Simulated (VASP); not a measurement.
# Ca4WF8 in VASP: a series of runs

Ca4WF8 is run at these levels: PBE; tasks: single point.

Everything below comes from runs of VASP 6.6.1. Logs are shortened: lines on timing, memory, paths and dates and some standing lists are left out, and cuts for length are marked.

## 1. The cell of the first run

The cell holds a slab with vacuum, 13 atoms: a = 5.407 Å, b = 5.407 Å, c = 16.055 Å, α = 90.00°, β = 90.00°, γ = 90.00°.

## 2. Single point, PBE

INCAR

```
SYSTEM = Ca4WF8
ALGO = Normal ; EDIFF = 1E-6
ENCUT = 520 ; GGA = PE
GGA_COMPAT = .False. ; ISIF = 2
ISMEAR = 0 ; LASPH = .True.
LCHARG = .False. ; LREAL = .False.
LWAVE = .False. ; NBANDS = 67
NELM = 120 ; NELMDL = -8
PREC = Accurate ; SIGMA = 0.02
```

KPOINTS

```
k-points
0
Gamma
  1 1 1
  0 0 0
```

POSCAR

```
Ca4WF8
1.0
    5.4066000000      0.0000000000      0.0000000000
    0.0000000000      5.4066000000      0.0000000000
    0.0000000000      0.0000000000     16.0549500000
Ca F W
4 8 1
Direct
    0.0000000000      0.0000000000      0.0622860862
    0.0028751896      0.5028751896      0.2107751192
    0.5118686420      0.0118686420      0.3584113311
    0.5000000000      0.5000000000      0.0622860862
    0.3253473532      0.8253473532      0.4625415215
    0.3356284911      0.3408902083      0.4124584007
    0.2474806718      0.2514339881      0.1314479335
    0.2391314320      0.7391314320      0.1209825630
    0.7514339881      0.7474806718      0.1314479335
    0.7547059150      0.2547059150      0.1308547208
    0.8501287316      0.3501287316      0.3353631123
    0.8408902083      0.8356284911      0.4124584007
    0.1063844190      0.6063844190      0.3936280088
```

Potentials or basis: VASP PAW PBE potentials, release 64 (Ca_sv, F, W_sv).

On the command line:

```console
$ cat potpaw_PBE.64/Ca_sv/POTCAR potpaw_PBE.64/F/POTCAR potpaw_PBE.64/W_sv/POTCAR > POTCAR
$ mpirun -np 1 vasp_gam > vasp.out
```

OUTCAR:

```text
SYSTEM = Ca4WF8
   EDIFF = 1E-6
   ENCUT = 520
   GGA = PE
   ISIF = 2
   ISMEAR = 0
   LASPH = .True.
   LREAL = .False.
   NELM = 120
   NELMDL = -8
   PREC = Accurate

 ion  position               nearest neighbor table
   1  0.000  0.000  0.062-   8 2.13  10 2.21   7 2.21   9 2.21
   2  0.003  0.503  0.211-   7 2.28   9 2.28  10 2.29   8 2.31  11 2.32  13 3.04
   3  0.512  0.012  0.358-   6 2.20  12 2.20   5 2.20  13 3.15
   4  0.500  0.500  0.062-   8 2.13  10 2.21   9 2.21   7 2.21
   5  0.325  0.825  0.463-  13 2.01   3 2.20
   6  0.336  0.341  0.412-  13 1.92   3 2.20
   7  0.247  0.251  0.131-   1 2.21   4 2.21   2 2.28
   8  0.239  0.739  0.121-   1 2.13   4 2.13   2 2.31
   9  0.751  0.747  0.131-   4 2.21   1 2.21   2 2.28
  10  0.755  0.255  0.131-   1 2.21   4 2.21   2 2.29
  11  0.850  0.350  0.335-  13 2.17   2 2.32
  12  0.841  0.836  0.412-  13 1.92   3 2.20
  13  0.106  0.606  0.394-   6 1.92  12 1.92   5 2.01  11 2.17   2 3.04   3 3.15

  LATTYP: Found a simple tetragonal cell.
 ALAT       =     5.4066000000
 C/A-ratio  =     2.9695094884

  Lattice vectors:

 A1 = (   5.4066000000,   0.0000000000,   0.0000000000)
 A2 = (   0.0000000000,   5.4066000000,   0.0000000000)
 A3 = (   0.0000000000,   0.0000000000,  16.0549500000)

Analysis of symmetry for initial positions (statically):
=====================================================================
 Subroutine PRICEL returns:
 Original cell was already a primitive cell.

 Routine SETGRP: Setting up the symmetry group for a
 simple tetragonal supercell.

 Subroutine GETGRP returns: Found  2 space group operations
 (whereof  1 operations were pure point group operations)
 out of a pool of 16 trial point group operations.

The static configuration has the point symmetry C_1 .
 The point group associated with its full space group is C_1h.

Analysis of symmetry for dynamics (positions and initial velocities):
=====================================================================
 Subroutine PRICEL returns:
 Original cell was already a primitive cell.

 Routine SETGRP: Setting up the symmetry group for a
 simple tetragonal supercell.

 Subroutine GETGRP returns: Found  2 space group operations
 (whereof  1 operations were pure point group operations)
 out of a pool of 16 trial point group operations.

The dynamic configuration has the point symmetry C_1 .
 The point group associated with its full space group is C_1h.

 Subroutine INISYM returns: Found  2 space group operations
 (whereof  1 operations are pure point group operations),
 and found     1 'primitive' translations

----------------------------------------------------------------------------------------

                                     Primitive cell

  volume of cell :     469.3074

  direct lattice vectors                    reciprocal lattice vectors
     5.406600000  0.000000000  0.000000000     0.184959124  0.000000000  0.000000000
     0.000000000  5.406600000  0.000000000     0.000000000  0.184959124  0.000000000
     0.000000000  0.000000000 16.054950000     0.000000000  0.000000000  0.062286086

  length of vectors
     5.406600000  5.406600000 16.054950000     0.184959124  0.184959124  0.062286086

  position of ions in fractional coordinates (direct lattice)
     0.000000000  0.000000000  0.062286086
     0.002875190  0.502875190  0.210775119
     0.511868642  0.011868642  0.358411331
     0.500000000  0.500000000  0.062286086
     0.325347353  0.825347353  0.462541522
     0.335628491  0.340890208  0.412458401
     0.247480672  0.251433988  0.131447933
     0.239131432  0.739131432  0.120982563
     0.751433988  0.747480672  0.131447933
     0.754705915  0.254705915  0.130854721
     0.850128732  0.350128732  0.335363112
     0.840890208  0.835628491  0.412458401
     0.106384419  0.606384419  0.393628009

  ion indices of the primitive-cell ions
   primitive index   ion index
                 1           1
                 2           2
                 3           3
                 4           4
                 5           5
                 6           6
                 7           7
                 8           8
                 9           9
                10          10
                11          11
                12          12
                13          13

----------------------------------------------------------------------------------------

 KPOINTS: k-points

Automatic generation of k-mesh.
 Grid dimensions read from file:
 generate k-points for:    1    1    1

 Generating k-lattice:

  Cartesian coordinates                     Fractional coordinates (reciprocal lattice)
     0.184959124  0.000000000  0.000000000     1.000000000  0.000000000  0.000000000
     0.000000000  0.184959124  0.000000000     0.000000000  1.000000000  0.000000000
     0.000000000  0.000000000  0.062286086     0.000000000  0.000000000  1.000000000

  Length of vectors
     0.184959124  0.184959124  0.062286086

  Shift w.r.t. Gamma in fractional coordinates (k-lattice)
     0.000000000  0.000000000  0.000000000

 Subroutine IBZKPT returns following result:
 ===========================================

 Found      1 irreducible k-points:

 Following reciprocal coordinates:
            Coordinates               Weight
  0.000000  0.000000  0.000000      1.000000
   k-points           NKPTS =      1   k-points in BZ     NKDIM =      1   number of bands    NBANDS=     67
   number of dos      NEDOS =    301   number of ions     NIONS =     13
   total plane-waves  NPLWV = 192000
   dimension x,y,z NGX =    40 NGY =   40 NGZ =  120
   dimension x,y,z NGXF=    80 NGYF=   80 NGZF=  240
   ions per type =               4   8   1
   NGX,Y,Z   is equivalent  to a cutoff of  12.30, 12.30, 12.43 a.u.
   NGXF,Y,Z  is equivalent  to a cutoff of  24.60, 24.60, 24.85 a.u.
 SYSTEM =  Ca4WF8
   PREC   = accura    normal or accurate (medium, high low for compatibility)
   ISTART =      0    job   : 0-new  1-cont  2-samecut
   ICHARG =      2    charge: 1-file 2-atom 10-const
   ISPIN  =      1    spin polarized calculation?
   LNONCOLLINEAR =      F non collinear calculations
   LSORBIT =      F    spin-orbit coupling
   LASPH  =      T    aspherical Exc in radial PAW
   ENCUT  =  520.0 eV  38.22 Ry    6.18 a.u.  10.05 10.05 29.85*2*pi/ulx,y,z
   NELM   =    120;   NELMIN=  2; NELMDL= -8     # of ELM steps
   EDIFF  = 0.1E-05   stopping-criterion for ELM
   LREAL  =      F    real-space projection
   EDIFFG = 0.1E-04   stopping-criterion for IOM
   NSW    =      0    number of steps for IOM
   IBRION =     -1    ionic relax: 0-MD 1-quasi-New 2-CG
   NFREE  =      0    steps in history (QN), initial steepest desc. (CG)
   ISIF   =      2    stress and relaxation
   ISYM   =      2    0-nonsym 1-usesym 2-fastsym
   POTIM  = 0.5000    time-step for ionic-motion
   TEBEG  =    0.0;   TEEND  =   0.0 temperature during run
   PSTRESS=    0.0 pullay stress
   NELECT =     110.0000    total number of electrons
   NUPDOWN=      -1.0000    fix difference up-down
   EMIN   =  10.00;   EMAX   =-10.00  energy-range for DOS
   EFERMI =   0.00;   METHOD = LEGACY
   ISMEAR =     0;   SIGMA  =   0.02  broadening in eV -4-tet -1-fermi 0-gaus
   EFERMI_NEDOS =   21; number of points for ismear=-14 and -15
   IALGO  =     38    algorithm
   IMIX   =      4    mixing-type and parameters
     AMIX     =   0.40;   BMIX     =  1.00
     AMIX_MAG =   1.60;   BMIX_MAG =  1.00
  volume/ion in A,a.u.               =      36.10       243.62
  Fermi-wavevector in a.u.,A,eV,Ry     =   1.009377  1.907445 13.862176  1.018841
  Thomas-Fermi vector in A             =   2.142301
   LORBIT       =      0    0 simple, 1 ext, 2 COOP (PROOUT), +10 PAW based schemes
   GGA     = PE    functional components
   LHFCALC =     F    Hartree Fock is set to
   AEXX    =    0.0000 exact exchange contribution
   IVDW    =     0    specifies the selected vdW correction
   LEPSILON=     F    determine dielectric tensor
   LRPA    =     F    only Hartree local field effects (RPA)
 non-spin polarized calculation
 Gauss-broadening in eV      SIGMA  =   0.02
  energy-cutoff  :      520.00
  volume of cell :      469.31
 maximum number of plane-waves:      6296
   NGX = 21   NGY = 21   NGZ = 59

 number of electron     109.9999969 magnetization

 Free energy of the ion-electron system (eV)
  ---------------------------------------------------
  ext. energy  EPLUGINS =         0.00000000
  ---------------------------------------------------
  free energy    TOTEN  =       -69.67863343 eV

  energy without entropy =      -69.65897330  energy(sigma->0) =      -69.66880336

 E-fermi :  -0.4876     XC(G=0):  -5.3520

 val. band max:       -0.4949903892   @ k =   0.0000   0.0000   0.0000
 cond. band min:      -0.4801352516   @ k =   0.0000   0.0000   0.0000
 fundamental gap:      0.0148551376
 Fermi energy:        -0.4875628204

 k-point     1 :       0.0000    0.0000    0.0000
  band No.  band energies     occupation
      1     -76.0529      2.00000
      2     -42.6566      2.00000
      3     -41.7197      2.00000
      4     -41.6900      2.00000
      5     -41.4656      2.00000
      6     -41.2023      2.00000
      7     -40.2445      2.00000
      8     -39.5019      2.00000
      9     -27.1892      2.00000
     10     -26.8113      2.00000
     11     -25.7760      2.00000
     12     -25.7268      2.00000
     13     -25.5366      2.00000
     14     -25.4632      2.00000
     15     -25.4383      2.00000
     16     -24.6407      2.00000
     17     -23.6058      2.00000
     18     -23.4883      2.00000
     19     -23.3541      2.00000
     20     -22.8090      2.00000
     21     -22.7487      2.00000
     22     -22.7383      2.00000
     23     -22.6237      2.00000
     24     -22.5551      2.00000
     25     -22.5039      2.00000
     26     -22.1038      2.00000
     27     -21.9705      2.00000
     28     -21.8528      2.00000
     29     -10.1426      2.00000
     30      -8.9101      2.00000
     31      -8.8072      2.00000
     32      -8.3958      2.00000
     33      -8.1952      2.00000
     34      -8.1608      2.00000
     35      -7.9806      2.00000
     36      -7.5381      2.00000
     37      -7.3936      2.00000
     38      -7.1983      2.00000
     39      -7.1417      2.00000
     40      -7.1200      2.00000
     41      -7.0928      2.00000
     42      -7.0155      2.00000
     43      -6.8315      2.00000
     44      -6.6129      2.00000
     45      -6.6090      2.00000
     46      -6.3461      2.00000
     47      -6.2591      2.00000
     48      -6.2571      2.00000
     49      -5.9356      2.00000
     50      -5.5426      2.00000
     51      -5.4850      2.00000
     52      -5.0951      2.00000
     53      -2.2094      2.00000
     54      -0.7287      2.00000
     55      -0.4950      1.40056
     56      -0.4801      0.59944
     57      -0.3341      0.00000
     58       0.6487      0.00000
     59       2.1103      0.00000
     60       2.1191      0.00000
     61       2.2619      0.00000
     62       2.3992      0.00000
     63       2.4080      0.00000
     64       2.4530      0.00000
     65       2.4634      0.00000
     66       2.5259      0.00000
     67       2.8807      0.00000

------------------------ aborting loop because EDIFF is reached ----------------------------------------

  FORCE on cell =-STRESS in cart. coord.  units (eV):
  Direction    XX          YY          ZZ          XY          YZ          ZX
  --------------------------------------------------------------------------------------
  -------------------------------------------------------------------------------------
  Total        6.6855667      6.6855667      1.2676233     -2.8445389      0.1798757      0.1799806
  in kB       22.8239798     22.8239798      4.3275625     -9.7110238      0.6140810      0.6144389
  external PRESSURE =      16.6585074 kB  Pullay stress =       0.0000000 kB

 VOLUME and BASIS-vectors are now :
 -----------------------------------------------------------------------------
  energy-cutoff  :      520.00
  volume of cell :      469.31
      direct lattice vectors                 reciprocal lattice vectors
     5.406600000  0.000000000  0.000000000     0.184959124  0.000000000  0.000000000
     0.000000000  5.406600000  0.000000000     0.000000000  0.184959124  0.000000000
     0.000000000  0.000000000 16.054950000     0.000000000  0.000000000  0.062286086

 POSITION                                       TOTAL-FORCE (eV/Angst)
 -----------------------------------------------------------------------------------
      0.00000      0.00000      1.00000        -0.256423      0.255816     -0.289704
      0.01555      2.71885      3.38398        -0.093170     -0.093170     -0.659491
      2.76747      0.06417      5.75428         0.137785      0.137785     -0.223408
      2.70330      2.70330      1.00000         0.255816     -0.256423     -0.289704
      1.75902      4.46232      7.42608         0.065992      0.065992      0.328628
      1.81461      1.84306      6.62200        -0.055965     -0.091058      0.005491
      1.33803      1.35940      2.11039        -0.058201      0.072336      0.319180
      1.29289      3.99619      1.94237        -0.084588     -0.084588      0.224672
      4.06270      4.04133      2.11039         0.072336     -0.058201      0.319180
      4.08039      1.37709      2.10087         0.082846      0.082846      0.104554
      4.59631      1.89301      5.38424         0.012959      0.012959     -0.355237
      4.54636      4.51791      6.62200        -0.091058     -0.055965      0.005491
      0.57518      3.27848      6.31968         0.011672      0.011672      0.510347
 -----------------------------------------------------------------------------------
    total drift:                                0.001129      0.001129     -0.003898

  FREE ENERGIE OF THE ION-ELECTRON SYSTEM (eV)
  ---------------------------------------------------
  free  energy   TOTEN  =       -69.6786334284 eV

  energy  without entropy=      -69.6589733015  energy(sigma->0) =      -69.66880336
```

It took 2.8 min on 1 thread of AMD EPYC 7R13, shared host; peak memory 0.42 GiB.

What came out:

| Property | Result |
| --- | --- |
| Free energy | -69.6786 eV |
| Largest force | 0.673 eV/Å |

Forces on the atoms (eV/Å):
```
Ca  -0.256  0.256 -0.290
Ca  -0.093 -0.093 -0.659
Ca   0.138  0.138 -0.223
Ca   0.256 -0.256 -0.290
F    0.066  0.066  0.329
F   -0.056 -0.091  0.005
F   -0.058  0.072  0.319
F   -0.085 -0.085  0.225
F    0.072 -0.058  0.319
F    0.083  0.083  0.105
F    0.013  0.013 -0.355
F   -0.091 -0.056  0.005
W    0.012  0.012  0.510
```

Levels at points of the mesh, in eV from the Fermi level:
| k point | band 51 | band 52 | band 53 | band 54 | band 55 | band 56 | band 57 | band 58 | band 59 | band 60 |
| --- | --- | --- | --- | --- | --- | --- | --- | --- | --- | --- |
| (0.00, 0.00, 0.00) | -5.00 | -4.61 | -1.72 | -0.24 | -0.01 | 0.01 | 0.15 | 1.14 | 2.60 | 2.61 |

Caveat: the k points lie up to 1.16 Å⁻¹ apart, too coarse for converged energies, forces and pressures; there is no dipole correction, which matters where the two faces differ; spin-orbit coupling is left out, which moves the levels of the heavy elements.

## 3. Single point, PBE

INCAR

```
SYSTEM = Ca4WF8
PREC = Accurate
ENCUT = 520
EDIFF = 1E-6
ISMEAR = 0
SIGMA = 0.02
LREAL = .False.
LASPH = .True.
NELM = 120
ALGO = Normal
ISIF = 2
LWAVE = .False.
LCHARG = .False.
GGA = PE
NBANDS = 67
GGA_COMPAT = .False.
NELMDL = -8
```

KPOINTS

```
Automatic mesh
0
Gamma
  2 2 1
  0 0 0
```

POSCAR

```
Ca4WF8
1.0
    5.4066000000      0.0000000000      0.0000000000
    0.0000000000      5.4066000000      0.0000000000
    0.0000000000      0.0000000000     16.0549500000
Ca F W
4 8 1
Direct
    0.0000000000      0.0000000000      0.0622860900
    0.0028752774      0.5028752774      0.2107751212
    0.5118685589      0.0118685589      0.3584113137
    0.5000000000      0.5000000000      0.0622860900
    0.3253473242      0.8253473242      0.4625415101
    0.3356284372      0.3408901842      0.4124583912
    0.2474807432      0.2514340555      0.1314479454
    0.2391313911      0.7391313911      0.1209825572
    0.7514340555      0.7474807432      0.1314479454
    0.7547058274      0.2547058274      0.1308546979
    0.8501286923      0.3501286923      0.3353631062
    0.8408901842      0.8356284372      0.4124583912
    0.1063844543      0.6063844543      0.3936279877
```

Potentials or basis: VASP PAW PBE potentials, release 64 (Ca_sv, F, W_sv).

On the command line:

```console
$ cat potpaw_PBE.64/Ca_sv/POTCAR potpaw_PBE.64/F/POTCAR potpaw_PBE.64/W_sv/POTCAR > POTCAR
$ mpirun -np 1 vasp_std > vasp.out
```

Wall time 9.2 min (1 thread of AMD EPYC 7R13, shared host); peak memory 0.46 GiB.

It converged, with:

```yaml
Free_energy: -69.1677 eV
Largest_force: 0.643 eV/Å
Band_gap_on_the_k_mesh: 0.07 eV
```

Forces on the atoms (eV/Å):
```
Ca  -0.451  0.448 -0.099
Ca   0.020  0.020  0.061
Ca   0.040  0.040 -0.064
Ca   0.448 -0.451 -0.099
F    0.073  0.073  0.138
F    0.139 -0.157  0.024
F    0.020 -0.011  0.026
F    0.004  0.004  0.035
F   -0.011  0.020  0.026
F   -0.020 -0.020  0.023
F   -0.033 -0.033  0.014
F   -0.157  0.139  0.024
W   -0.073 -0.073 -0.108
```

Levels at points of the mesh, in eV from the valence-band top:
```csv
k point,band 53,band 54,band 55,band 56,band 57,band 58
"(0.00, 0.00, 0.00)",-1.64,-1.01,-0.11,0.13,0.31,0.99
"(0.50, 0.00, 0.00)",-1.30,-0.18,0.00,0.07,0.08,0.24
"(0.50, 0.50, 0.00)",-1.20,-0.13,-0.09,0.28,0.51,0.60
```

Caveat: the k points lie up to 0.58 Å⁻¹ apart; there is no dipole correction, which matters where the two faces differ; spin-orbit coupling is left out, which moves the levels of the heavy elements.

## 4. Single point, PBE

INCAR

```
SYSTEM = Ca4WF8
  ALGO = Normal
  EDIFF = 1E-6
  ENCUT = 520
  GGA = PE
  GGA_COMPAT = .FALSE.
  ISIF = 2
  ISMEAR = 0
  LASPH = .TRUE.
  LCHARG = .FALSE.
  LREAL = .FALSE.
  LWAVE = .FALSE.
  NBANDS = 67
  NELM = 120
  NELMDL = -8
  PREC = Accurate
  SIGMA = 0.02
```

KPOINTS

```
k-points
0
G
  2 2 1
  0 0 0
```

POSCAR

```
Ca4WF8
1.0
    5.4066000000      0.0000000000      0.0000000000
    0.0000000000      5.4066000000      0.0000000000
    0.0000000000      0.0000000000     16.0549500000
Ca F W
4 8 1
Direct
    0.0000000000      0.0000000000      0.0622860862
    0.0028751896      0.5028751896      0.2107751192
    0.5118686420      0.0118686420      0.3584113311
    0.5000000000      0.5000000000      0.0622860862
    0.3253473532      0.8253473532      0.4625415215
    0.3356284911      0.3408902083      0.4124584007
    0.2474806718      0.2514339881      0.1314479335
    0.2391314320      0.7391314320      0.1209825630
    0.7514339881      0.7474806718      0.1314479335
    0.7547059150      0.2547059150      0.1308547208
    0.8501287316      0.3501287316      0.3353631123
    0.8408902083      0.8356284911      0.4124584007
    0.1063844190      0.6063844190      0.3936280088
```

On the command line:

```console
$ cat potpaw_PBE.64/Ca_sv/POTCAR potpaw_PBE.64/F/POTCAR potpaw_PBE.64/W_sv/POTCAR > POTCAR
$ mpirun -np 1 vasp_std > vasp.out
```

Run time: 8.4 min. Hardware: 1 thread of AMD EPYC 7R13, shared host; peak memory 0.46 GiB.

Results (log left out):

```yaml
Free_energy: -69.1677 eV
Largest_force: 0.643 eV/Å
Band_gap_on_the_k_mesh: 0.07 eV
```

Forces on the atoms (eV/Å):
```
Ca  -0.451  0.448 -0.099
Ca   0.020  0.020  0.061
Ca   0.040  0.040 -0.064
Ca   0.448 -0.451 -0.099
F    0.073  0.073  0.138
F    0.139 -0.157  0.024
F    0.020 -0.011  0.026
F    0.004  0.004  0.035
F   -0.011  0.020  0.026
F   -0.020 -0.020  0.023
F   -0.033 -0.033  0.014
F   -0.157  0.139  0.024
W   -0.073 -0.073 -0.108
```

Levels at points of the mesh, in eV from the valence-band top:
```csv
k point,band 53,band 54,band 55,band 56,band 57,band 58
"(0.00, 0.00, 0.00)",-1.64,-1.01,-0.11,0.13,0.31,0.99
"(0.50, 0.00, 0.00)",-1.30,-0.18,0.00,0.07,0.08,0.24
"(0.50, 0.50, 0.00)",-1.20,-0.13,-0.09,0.28,0.51,0.60
```

Caveat: the k points lie up to 0.58 Å⁻¹ apart; there is no dipole correction, which matters where the two faces differ; spin-orbit coupling is left out, which moves the levels of the heavy elements.
